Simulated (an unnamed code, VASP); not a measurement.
# Be2Co in VASP and in the unnamed code

The input INCAR:

```
PREC = Accurate ; ENCUT = 600
EDIFF = 1E-6 ; ISMEAR = -4
SIGMA = 0.1 ; LREAL = F
LASPH = T ; NELM = 200
ALGO = Normal ; ISIF = 2
LWAVE = F ; LCHARG = T
ISPIN = 2 ; MAGMOM = 0 0 1.19
LORBIT = 11 ; LMAXMIX = 4
LDAU = T ; LDAUTYPE = 2
LDAUL = -1 2 ; LDAUU = 0 4.8
LDAUJ = 0 0 ; LDAUPRINT = 1
GGA = RP ; LELF = T
LVHAR = T ; NBANDS = 18
GGA_COMPAT = F
```

Contents of KPOINTS:

```
Automatic mesh
0
Gamma
  4 4 4
```

POSCAR

```
Be2Co
1.0
    0.0000000000      1.9194920000      5.3325430000
    1.3384940000      0.0000000000      5.3325430000
    1.3384940000      1.9194920000      0.0000000000
Be Co
2 1
Direct
    0.5200580000      1.3080580000      0.7669420000
    0.8479420000      1.6359420000      0.4390580000
    0.1840000000      0.9720000000      0.1030000000
```

Input for the unnamed code:

```yaml
crystal:
  lattice:
    - [0.0, 1.919492, 5.332543]
    - [1.338494, 0.0, 5.332543]
    - [1.338494, 1.919492, 0.0]
  atoms:
    - { symbol: Be, position: [0.520058, 1.308058, 0.766942] }
    - { symbol: Be, position: [0.847942, 1.635942, 0.439058] }
    - { symbol: Co, position: [0.184, 0.972, 0.103], spin: 1.19 }
basis:
  ecutwfc: 420
kpoints:
  mp_grid: { grid: [4, 4, 4] }
hamiltonian:
  xc: rpbe
  hubbard: { sites: [{ species: Co, l: d, u_eff: 4.8 }] }
scf:
  occupations: { method: tetrahedron_uncorrected }
  lower_state_search: "off"
  max_iter: 80
  convergence: { dr2_threshold: "1e-8 eV" }
output:
  forces: true
  stress: true
  eigenvalues: true
  populations: true
magnetization:
  spin_polarized: true
```

Alike in both runs: task single point; functional RPBE; k mesh 4 × 4 × 4; collinear spin; Hubbard terms Co d U = 4.8 eV.

```csv
,VASP,unnamed code
version,VASP 6.6.1,unnamed code
potentials or method,"VASP PAW PBE potentials, release 64 (Be, Co)","scalar-relativistic, plane waves, PAW"
plane-wave cutoff (eV),600,420
occupations,tetrahedron,tetrahedron-uncorrected
valence electrons in the cell,13,21
```

```tsv
	VASP	unnamed code	unnamed code less VASP
gap on the k mesh at the Fermi level (eV)	none	none	-
pressure (GPa)	12.7	17.0	+4.32
traceless stress, the component that is largest in VASP (GPa)	-7.49	-4.75	+2.742
rms of the force components (eV/Å)	0.266	0.269	+0.0026
net moment per atom (μB)	0.59	0.56	-0.026
size of the moment on the site where the two differ most (μB)	1.81	1.69	-0.125
```

VASP's potentials were made for PBE, not for RPBE. Site moments also hang on the region over which each program counts them. The programs project onto different local orbitals, so the same U acts differently, and such runs can settle in different states. Atom by atom the forces differ by 0.003 eV/Å (rms over components). A gap of «none» marks a metal or a gap that the smearing closes. VASP's potentials hold 13 valence electrons a cell and the unnamed code's 21, so a difference there can come from the potentials and not from the codes. The unnamed code's warnings: band table not solved further, filled band counts differ across k points, stress scf threshold loose.

The k mesh is coarse, so the values compare programs but aren't converged.

How long it took:

|  | VASP | unnamed code |
| --- | --- | --- |
| wall time | not given | 7.9 s |
| run on | 1 core | 1 thread |
| processor | Intel Xeon 8481C | not recorded |
| launch command | `mpirun -np 1 vasp_std > vasp.out` | `dft run input.yaml --threads 1 --pin off --max-ram 1331MiB --backend cpu --events-out ev --progress --plain --runs-dir out` |

Each run was timed once on a host shared with other jobs, which can slow it. A time includes anything else that the run computed. The unnamed code was a development build. These times show the scale of the cost.
